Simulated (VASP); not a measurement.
SnPb2O3:

```
CELL_PARAMETERS angstrom
3.90251 0.00000 0.00000
0.00000 3.90251 0.00000
0.00000 0.00000 15.39672
ATOMIC_POSITIONS crystal
Sn 0.50000 0.50000 0.07532
Sn 0.50000 0.50000 0.40866
Pb 0.50000 0.50000 0.74199
Pb 0.00000 0.00000 0.25801
Pb 0.00000 0.00000 0.59134
Pb 0.00000 0.00000 0.92468
O 0.50000 0.00000 0.00000
O 0.50000 0.00000 0.33333
O 0.50000 0.00000 0.66667
O 0.00000 0.50000 0.00000
O 0.00000 0.50000 0.33333
O 0.00000 0.50000 0.66667
```

```yaml
Program: VASP 6.6.1
Task: relaxation of cell and atoms
Functional: PBE
Potentials_or_basis: VASP PAW PBE potentials, release 64 (Sn_d, Pb_d, O)
Cutoff: 600 eV
k_mesh: 4 × 4 × 1
Occupations: gaussian, width 0.1 eV
Spin: no spin polarisation
```

At the start: pressure 6.0 GPa; volume 19.54 Å³/atom.

**Question.** How do energy, volume and symmetry change on relaxing?

**Answer.** Over 9 steps the energy falls by 40.3 meV/atom and the volume is 20.95 Å³/atom (+7.2 %); space group P4mm (No. 99, to 0.1 Å) before and after.

Step by step:
```
step  energy change (eV)  largest force (eV/Å)  pressure (GPa)  volume (Å³)
   1              0.0000                1.6862            6.05       234.49
   2             -0.1686                1.2872           -4.52       260.42
   3             -0.4166                0.7889           -0.54       248.47
   4             -0.4729                0.1969           -0.03       248.07
   5             -0.4759                0.1078            0.13       247.95
   6             -0.4777                0.0669            0.10       248.54
   7             -0.4782                0.1030            0.06       249.00
   8             -0.4798                0.0802            0.05       249.61
   9             -0.4832                0.0396            0.01       251.43
```

Final structure:
```
Sn Pb O
1.0
     3.99215    0.00000    0.00000
     0.00000    3.99215    0.00000
     0.00000    0.00000   15.77621
Sn Pb O
2 4 6
Direct
  0.50000 0.50000 0.07147
  0.50000 0.50000 0.40424
  0.50000 0.50000 0.74214
  0.00000 0.00000 0.25633
  0.00000 0.00000 0.58801
  0.00000 0.00000 0.92372
  0.50000 0.00000 0.00339
  0.50000 0.00000 0.33618
  0.50000 0.00000 0.66748
  0.00000 0.50000 0.00339
  0.00000 0.50000 0.33618
  0.00000 0.50000 0.66748
```

The PBE cell relaxation behind this (12 atoms in its input) needed 16 min (wall time) on one MPI rank of Intel Xeon Platinum 8488C (Sapphire Rapids). The command was `mpirun -np 1 vasp_std > vasp.out`. The host was shared with other jobs.
